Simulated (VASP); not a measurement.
# Hf16Si15O64 (a cell with a defect) in VASP: single point with PBE

Aim: the single point of Hf16Si15O64 (a cell with a defect) with PBE.

Program: VASP 6.6.1. These are calculated values, not measurements. Logs are shortened: lines on timing, memory, paths and dates and some standing lists are left out, and cuts for length are marked.

### 1 The cell of the first run

The cell holds a defect, 95 atoms: a = 11.159 Å, b = 11.159 Å, c = 11.159 Å, α = 106.89°, β = 106.89°, γ = 114.77°.

### 2 Single point, PBE

INCAR reads:

```
PREC = Accurate
ENCUT = 520
EDIFF = 1E-6
ISMEAR = -1
SIGMA = 0.01
LREAL = Auto
LASPH = T
NELM = 120
ALGO = Normal
ISIF = 2
LWAVE = F
LCHARG = F
GGA = PE
NELECT = 608.0
NBANDS = 355
GGA_COMPAT = F
```

KPOINTS reads:

```
Automatic mesh
0
Gamma
  1 1 1
  0.25 0.25 0.25
```

POSCAR reads:

```
Hf16Si15O64
1.0
   -6.6465279200      6.6465279200      6.0147349600
    6.6465279200     -6.6465279200      6.0147349600
    6.6465279200      6.6465279200     -6.0147349600
Hf Si O
16 15 64
Direct
   -0.0040000000      0.0038904300      0.0079364100
    0.3736892900      0.1256085000      0.2501385200
   -0.0031685100     -0.0000300700      0.4970797500
    0.3746044400      0.1246892200      0.7501290600
    0.0110345400      0.5032987100      0.0079603000
    0.3453086100      0.5953696200      0.2501516900
   -0.0040049500      0.4882698400      0.4923229900
    0.3736822600      0.6237745400      0.7483040500
    0.5029375400     -0.0000300400      0.0031976500
    0.9039605500      0.1540442900      0.2501204100
    0.4993220400     -0.0036594900      0.4970760100
    0.8755255500      0.1256072800      0.7519702400
    0.4993228100      0.5024646800      0.0031963600
    0.8755267700      0.6237708400      0.2501343400
    0.4953965800      0.5033019400      0.4923282300
    0.8746002500      0.6246765500      0.7501246600
    0.2522970500      0.2513864400      0.5011302100
    0.2479073300      0.2469984700     -0.0008575200
    0.1248741700      0.3744213000      0.7501390600
    0.1248756700      0.8749705800      0.2506820300
    0.2499813200      0.7518312300     -0.0016278200
    0.1239355600      0.8740166200      0.7501272300
    0.2479111100      0.7489834100      0.5011307800
    0.6243370400      0.3744241900      0.2496058200
    0.7503042500      0.2513874700     -0.0008607900
    0.6252748000      0.3753458800      0.7501297900
    0.7474581100      0.2492992500      0.5018883000
    0.6246052200      0.8746825300      0.2501397600
    0.7474579800      0.7457859900     -0.0016254700
    0.6243378500      0.8749641400      0.7501443700
    0.7535235300      0.7518404000      0.5019105600
    0.0700860400      0.1590949700      0.4111944500
    0.0268733700      0.3770653000      0.3502575700
    0.0268313200      0.1768368000      0.1499666900
    0.2537558000      0.1587053800      0.0918973000
    0.3405916900      0.2455322500      0.4083819300
    0.3224640600      0.4724005500      0.3502276400
    0.1222722000      0.4724850000      0.1500598000
    0.3402108000      0.4292065700      0.0890708700
    0.0668633800      0.1587068100      0.9049899600
    0.0334370700      0.3750528500      0.8402153400
    0.0348124600      0.1925434300      0.6576382800
    0.2536841700      0.1605754200      0.5933491500
    0.3387231900      0.2456008500      0.9069228400
    0.3067531100      0.4644888700      0.8426431900
    0.1242411800      0.4658436500      0.6600451800
    0.3405699500      0.4324318000      0.5952673700
    0.0668665800      0.6620806100      0.4083684600
    0.0348181000      0.8773955600      0.3425037800
    0.0334388100      0.6934546600      0.1586116400
    0.2568192700      0.6658342700      0.0911915700
    0.3402149000      0.7513505000      0.4112278600
    0.3067559200      0.9643394600      0.3424842800
    0.1242397600      0.9644288000      0.1586263000
    0.3387859500      0.9345123500      0.0901197600
    0.0681175300      0.6619935500      0.9063555900
    0.0349956200      0.8775140800      0.8425570400
    0.0349956100      0.6926465500      0.6576899600
    0.2537620800      0.6620804400      0.5952746000
    0.3387832500      0.7488958200      0.9044945600
    0.3078119400      0.9657406300      0.8422879500
    0.1235012500      0.9657367800      0.6579731900
    0.3387188000      0.9320152700      0.5933349000
    0.5647768400      0.1604891800      0.4101437400
    0.5348738900      0.3750496400      0.3416603300
    0.5349409700      0.1925418100      0.1577806800
    0.7479352900      0.1591161400      0.0890783700
    0.8334518200      0.2424742600      0.4090636600
    0.8058546200      0.4658570600      0.3416613400
    0.6219145500      0.4644852400      0.1577841300
    0.8372235700      0.4324363600      0.0919042600
    0.5672734300      0.1605644400      0.9069226500
    0.5335475500      0.3757887000      0.8422793300
    0.5335459300      0.1914698200      0.6579688700
    0.7504017700      0.1604963900      0.5957644300
    0.8372299100      0.2455353300      0.9050183000
    0.8066433700      0.4642747800      0.8425644100
    0.6217750900      0.4642765600      0.6576919200
    0.8373042600      0.4311631800      0.5939080200
    0.5747002300      0.6658590000      0.4090956100
    0.5385618700      0.8842106700      0.3457008200
    0.5385534400      0.6930755500      0.1545779700
    0.7503949900      0.6548479900      0.0901179400
    0.8444480700      0.7488967200      0.4101572600
    0.8062014800      0.9607107700      0.3457120600
    0.6150578600      0.9607068500      0.1545665700
    0.8334483600      0.9246044400      0.0911804800
    0.5647756500      0.6548581100      0.9045130100
    0.5349590300      0.8774046800      0.8426456100
    0.5348693500      0.6934441200      0.6600604000
    0.7557076100      0.6620010000      0.5939288100
    0.8372989700      0.7436010500      0.9063522800
    0.8058542700      0.9644065000      0.8402131700
    0.6219208600      0.9643629700      0.6576619200
    0.8444486300      0.9345192200      0.5957690400
```

Potentials or basis: VASP PAW PBE potentials, release 64 (Hf_pv, Si, O).

Launch:

```
> cat potpaw_PBE.64/Hf_pv/POTCAR potpaw_PBE.64/Si/POTCAR potpaw_PBE.64/O/POTCAR > POTCAR
> mpirun -np 1 vasp_std > vasp.out
```

OUTCAR:

```text
PREC = Accurate
   ENCUT = 520
   EDIFF = 1E-6
   ISMEAR = -1
   LREAL = Auto
   LASPH = T
   NELM = 120
   ISIF = 2
   GGA = PE
   NELECT = 608.0

 ion  position               nearest neighbor table
   1  0.996  0.004  0.008-  34 1.92  93 2.15  54 2.15  87 2.25  57 2.25  35 2.34  40 2.34  92 2.34
                            29 2.99  18 3.03  10 3.40  12 3.66   2 3.66  16 3.73
   2  0.374  0.126  0.250-  36 2.11  35 2.11  64 2.14  55 2.14  65 2.26  54 2.26  66 2.29  53 2.29
                            20 3.01  24 3.01   1 3.66  15 3.66   9 3.66  11 3.66
   3  0.997  1.000  0.497-  85 2.07  49 2.14  42 2.14  62 2.18  32 2.23  95 2.27  84 2.27  43 2.32
                            31 2.99  17 3.02  12 3.66  14 3.66   4 3.68  10 3.77
   4  0.375  0.125  0.750-  63 2.13  43 2.13  72 2.13  44 2.13  73 2.27  74 2.27  62 2.27  61 2.27
                            26 3.02  22 3.02   3 3.68  11 3.68  13 3.68   9 3.68
   5  0.011  0.503  0.008-  38 1.92  41 2.15  50 2.15  51 2.25  77 2.25  71 2.34  76 2.34  56 2.34
                            21 2.99  25 3.03   6 3.40  14 3.66  12 3.66  16 3.73
   6  0.345  0.595  0.250-  38 1.99  37 1.99  39 2.14  52 2.14  80 2.28  51 2.28  82 2.65  81 2.65
                            28 3.36  15 3.40   5 3.40  13 3.77  11 3.77
   7  0.996  0.488  0.492-  33 1.92  69 2.15  46 2.15  68 2.25  58 2.25  59 2.34  48 2.34  79 2.34
                            27 2.99  23 3.03  10 3.40  14 3.66   8 3.66  16 3.73
   8  0.374  0.624  0.748-  59 2.11  47 2.11  60 2.14  88 2.14  90 2.26  46 2.26  45 2.29  89 2.29
                            19 3.01  30 3.01   7 3.66  15 3.66   9 3.66  13 3.66
   9  0.503  1.000  0.003-  86 2.07  89 2.14  66 2.14  61 2.18  67 2.23  60 2.27  55 2.27  72 2.32
                            21 2.99  25 3.02   2 3.66   8 3.66   4 3.68  10 3.77
  10  0.904  0.154  0.250-  33 1.99  34 1.99  67 2.14  32 2.14  87 2.28  68 2.28  86 2.65  85 2.65
                            28 3.36   1 3.40   7 3.40   9 3.77   3 3.77
  11  0.499  0.996  0.497-  81 2.07  53 2.14  94 2.14  74 2.18  52 2.23  64 2.27  75 2.27  63 2.32
                            27 2.99  23 3.02  12 3.66   2 3.66   4 3.68   6 3.77
  12  0.876  0.126  0.752-  40 2.11  76 2.11  95 2.14  75 2.14  93 2.26  41 2.26  94 2.29  42 2.29
                            19 3.01  30 3.01   1 3.66   5 3.66   3 3.66  11 3.66
  13  0.499  0.502  0.003-  82 2.07  45 2.14  70 2.14  73 2.18  39 2.23  83 2.27  88 2.27  44 2.32
                            29 2.99  18 3.02  14 3.66   8 3.66   4 3.68   6 3.77
  14  0.876  0.624  0.250-  71 2.11  48 2.11  83 2.14  84 2.14  50 2.26  69 2.26  70 2.29  49 2.29
                            20 3.01  24 3.01   5 3.66   7 3.66   3 3.66  13 3.66
  15  0.495  0.503  0.492-  37 1.92  65 2.15  90 2.15  80 2.25  78 2.25  47 2.34  36 2.34  91 2.34
                            31 2.99  17 3.03   6 3.40   8 3.66   2 3.66  16 3.73
  16  0.875  0.625  0.750-  91 2.12  56 2.12  79 2.12  92 2.12  78 2.29  58 2.29  57 2.29  77 2.29
                            26 3.00  22 3.00   7 3.73  15 3.73   1 3.73   5 3.73
  17  0.252  0.251  0.501-  36 1.63  47 1.63  32 1.63  43 1.64   3 3.02  15 3.03
  18  0.248  0.247  0.999-  40 1.63  35 1.63  39 1.63  44 1.64  13 3.02   1 3.03
  19  0.125  0.374  0.750-  41 1.63  46 1.63  42 1.63  45 1.63  12 3.01   8 3.01
  20  0.125  0.875  0.251-  54 1.63  50 1.63  49 1.63  53 1.63   2 3.01  14 3.01
  21  0.250  0.752  0.998-  51 1.61  56 1.63  60 1.64  55 1.64   9 2.99   5 2.99
[... 72 lines left out ...]
  94  0.622  0.964  0.658-  30 1.63  11 2.14  12 2.29
  95  0.844  0.935  0.596-  31 1.64  12 2.14   3 2.27

  LATTYP: Found a body centered tetragonal cell.
 ALAT       =    13.2930558400
 C/A-ratio  =     0.9049439094

  Lattice vectors:

 A1 = (  -6.6465279200,   6.6465279200,   6.0147349600)
 A2 = (   6.6465279200,  -6.6465279200,   6.0147349600)
 A3 = (   6.6465279200,   6.6465279200,  -6.0147349600)

Analysis of symmetry for initial positions (statically):
=====================================================================
 Subroutine PRICEL returns:
 Original cell was already a primitive cell.

 Routine SETGRP: Setting up the symmetry group for a
 body centered tetragonal supercell.

[... 274 lines left out ...]
   ISPIN  =      1    spin polarized calculation?
   LNONCOLLINEAR =      F non collinear calculations
   LSORBIT =      F    spin-orbit coupling
   LASPH  =      T    aspherical Exc in radial PAW
   ENCUT  =  520.0 eV  38.22 Ry    6.18 a.u.  20.75 20.75 20.75*2*pi/ulx,y,z
   NELM   =    120;   NELMIN=  2; NELMDL= -5     # of ELM steps
   EDIFF  = 0.1E-05   stopping-criterion for ELM
   LREAL  =      T    real-space projection
   EDIFFG = 0.1E-04   stopping-criterion for IOM
   NSW    =      0    number of steps for IOM
   IBRION =     -1    ionic relax: 0-MD 1-quasi-New 2-CG
   NFREE  =      0    steps in history (QN), initial steepest desc. (CG)
   ISIF   =      2    stress and relaxation
   ISYM   =      2    0-nonsym 1-usesym 2-fastsym
   POTIM  = 0.5000    time-step for ionic-motion
   TEBEG  =    0.0;   TEEND  =   0.0 temperature during run
   PSTRESS=    0.0 pullay stress
   NELECT =     608.0000    total number of electrons
   NUPDOWN=      -1.0000    fix difference up-down
   EMIN   =  10.00;   EMAX   =-10.00  energy-range for DOS
   EFERMI =   0.00;   METHOD = LEGACY
   ISMEAR =    -1;   SIGMA  =   0.01  broadening in eV -4-tet -1-fermi 0-gaus
   EFERMI_NEDOS =   21; number of points for ismear=-14 and -15
   IALGO  =     38    algorithm
   IMIX   =      4    mixing-type and parameters
     AMIX     =   0.40;   BMIX     =  1.00
     AMIX_MAG =   1.60;   BMIX_MAG =  1.00
  volume/ion in A,a.u.               =      11.19        75.50
  Fermi-wavevector in a.u.,A,eV,Ry     =   1.359004  2.568145 25.128478  1.846891
  Thomas-Fermi vector in A             =   2.485789
   LORBIT       =      0    0 simple, 1 ext, 2 COOP (PROOUT), +10 PAW based schemes
   GGA     = PE    functional components
   LHFCALC =     F    Hartree Fock is set to
   AEXX    =    0.0000 exact exchange contribution
   IVDW    =     0    specifies the selected vdW correction
   LEPSILON=     F    determine dielectric tensor
   LRPA    =     F    only Hartree local field effects (RPA)
 non-spin polarized calculation
  energy-cutoff  :      520.00
  volume of cell :     1062.84
 maximum number of plane-waves:     28596
 NGX is ok and might be reduce to    84
   NGX = 41   NGY = 41   NGZ = 41

 number of electron     608.0000018 magnetization

 Free energy of the ion-electron system (eV)
  ---------------------------------------------------
  ext. energy  EPLUGINS =         0.00000000
  ---------------------------------------------------
  free energy    TOTEN  =      -835.44322232 eV

  energy without entropy =     -835.44322232  energy(sigma->0) =     -835.44322232

 E-fermi :   3.8083     XC(G=0): -10.9152

 val. band max:        3.5451972665   @ k =   0.2500   0.2500   0.2500
 cond. band min:       8.1200806755   @ k =   0.2500   0.2500   0.2500
 fundamental gap:      4.5748834090
 Fermi energy:         3.8082935892

 k-point     1 :       0.2500    0.2500    0.2500
  band No.  band energies     occupation
      1     -26.8529      2.00000
      2     -26.8478      2.00000
      3     -26.8473      2.00000
      4     -26.8344      2.00000
      5     -26.8334      2.00000
      6     -26.8227      2.00000
[... 308 lines left out ...]
    315       8.5974      0.00000
    316       8.6180      0.00000
 [bands above 316 left out]

------------------------ aborting loop because EDIFF is reached ----------------------------------------

  FORCE on cell =-STRESS in cart. coord.  units (eV):
  Direction    XX          YY          ZZ          XY          YZ          ZX
  --------------------------------------------------------------------------------------
  -------------------------------------------------------------------------------------
  Total       35.8949562     35.8965456     38.8950940     -0.0008160     -0.0009567      0.0023736
  in kB       54.1100403     54.1124363     58.6326137     -0.0012301     -0.0014421      0.0035781
  external PRESSURE =      55.6183634 kB  Pullay stress =       0.0000000 kB

 VOLUME and BASIS-vectors are now :
 -----------------------------------------------------------------------------
  energy-cutoff  :      520.00
  volume of cell :     1062.84
      direct lattice vectors                 reciprocal lattice vectors
    -6.646527920  6.646527920  6.014734960     0.000000000  0.075227247  0.083129182
     6.646527920 -6.646527920  6.014734960     0.075227247  0.000000000  0.083129182
     6.646527920  6.646527920 -6.014734960     0.075227247  0.075227247  0.000000000

 POSITION                                       TOTAL-FORCE (eV/Angst)
 -----------------------------------------------------------------------------------
     -6.54133      6.64683      5.96634         0.037825     -0.000411     -0.007254
      0.01368      3.31143      1.49863         0.010000     -0.009955     -0.001266
      3.32471      3.28299      9.02043         0.000258     -0.022743     -0.000909
      3.32469      6.64682     -1.50871         0.000702      0.000260     -0.000016
      3.32476     -3.21894      3.04570         0.000127      0.038836      0.006317
      3.32468      0.00060      4.15333         0.000781     -0.002119     -0.154200
[... 87 lines left out ...]
      6.64722      2.09512      5.58541        -0.009887     -0.135362      0.156877
      4.55845      3.36114      7.11663         0.119924     -0.002028      0.149816
 -----------------------------------------------------------------------------------
    total drift:                                0.006318      0.002055      0.010940

  FREE ENERGIE OF THE ION-ELECTRON SYSTEM (eV)
  ---------------------------------------------------
  free  energy   TOTEN  =      -835.4432223154 eV

  energy  without entropy=     -835.4432223154  energy(sigma->0) =     -835.44322232
```

Wall time 40 min (1 thread of Intel Xeon 8259CL, shared host); peak memory 1.3 GiB.

What came out:

| Property | Result |
| --- | --- |
| Free energy | -835.4432 eV |
| Largest force | 0.223 eV/Å |

Forces in eV/Å, atoms in the order of the input:
```
Hf   0.038  0.000 -0.007
Hf   0.010 -0.010 -0.001
Hf   0.000 -0.023 -0.001
Hf   0.001  0.000  0.000
Hf   0.000  0.039  0.006
Hf   0.001 -0.002 -0.154
Hf  -0.038  0.001 -0.007
Hf  -0.010 -0.009 -0.001
Hf   0.000  0.023 -0.001
Hf   0.001  0.000  0.152
Hf  -0.022  0.000  0.002
Hf   0.010  0.009 -0.001
Hf   0.021  0.000  0.001
Hf  -0.009  0.009 -0.001
Hf  -0.001 -0.037  0.005
Hf   0.002  0.001  0.000
Si   0.000 -0.019  0.016
Si   0.016  0.000 -0.015
Si  -0.004  0.002  0.002
Si   0.001  0.002  0.002
Si   0.000 -0.008  0.011
Si   0.000  0.000  0.042
Si  -0.018  0.000 -0.017
Si  -0.004 -0.003  0.002
Si   0.000  0.020  0.017
Si   0.001  0.000 -0.038
Si   0.005  0.000 -0.014
Si   0.002  0.000  0.003
Si  -0.009  0.000 -0.014
Si   0.003 -0.002  0.002
Si  -0.001  0.007  0.011
O   -0.001 -0.135 -0.144
O    0.035  0.000 -0.162
O   -0.036  0.001 -0.164
O    0.002  0.147 -0.148
O   -0.147 -0.003  0.146
O    0.000  0.034  0.166
O   -0.002 -0.034  0.163
O    0.134  0.000  0.142
O    0.003 -0.147 -0.148
O    0.127  0.017 -0.161
O   -0.134 -0.009 -0.157
O    0.001  0.132 -0.167
O   -0.131  0.001  0.168
O    0.010  0.133  0.157
O   -0.016 -0.128  0.160
O    0.146 -0.002  0.145
O   -0.003 -0.147 -0.147
O    0.134 -0.010 -0.156
O   -0.126  0.016 -0.162
O    0.000  0.112 -0.159
O   -0.135  0.000  0.143
O   -0.009  0.134  0.157
O    0.016 -0.129  0.161
O    0.119  0.003  0.150
O   -0.001 -0.138 -0.143
O    0.111  0.000 -0.172
O   -0.111  0.000 -0.172
O   -0.002  0.148 -0.147
O   -0.120  0.003  0.151
O    0.000  0.109  0.155
O    0.000 -0.110  0.156
O    0.131  0.001  0.167
O   -0.001 -0.120 -0.150
O    0.126 -0.016 -0.159
O   -0.134  0.010 -0.156
O   -0.001  0.134 -0.144
O   -0.115  0.000  0.163
O   -0.017  0.130  0.159
O    0.010 -0.135  0.157
O    0.147  0.002  0.144
O    0.001 -0.131 -0.167
O    0.108  0.001 -0.155
O   -0.108  0.000 -0.157
O   -0.002  0.120 -0.151
O   -0.147  0.002  0.146
O    0.001  0.109  0.174
O    0.001 -0.111  0.175
O    0.145  0.000  0.142
O    0.000 -0.111 -0.160
O    0.192  0.001 -0.110
O   -0.190  0.000 -0.113
O    0.003  0.119 -0.150
O   -0.121 -0.003  0.150
O    0.000  0.191  0.113
O    0.001 -0.192  0.113
O    0.115  0.001  0.162
O    0.002 -0.119 -0.150
O    0.134  0.009 -0.156
O   -0.126 -0.017 -0.160
O   -0.001  0.138 -0.145
O   -0.144  0.000  0.143
O    0.016  0.129  0.160
O   -0.010 -0.135  0.157
O    0.120 -0.002  0.150
```

Levels at points of the mesh, in eV from the Fermi level:
```tsv
k point	band 301	band 302	band 303	band 304	band 305	band 306	band 307	band 308
(0.25, 0.25, 0.25)	-0.61	-0.30	-0.29	-0.26	4.31	4.34	4.35	4.41
```

Caveat: the k points lie up to 0.70 Å⁻¹ apart; the cell carries a net charge on a neutralising background, which shifts energy and pressure; the cell is charged against a uniform background, so pressure and absolute levels hang on convention; spin-orbit coupling is left out, which moves the levels of the heavy elements.
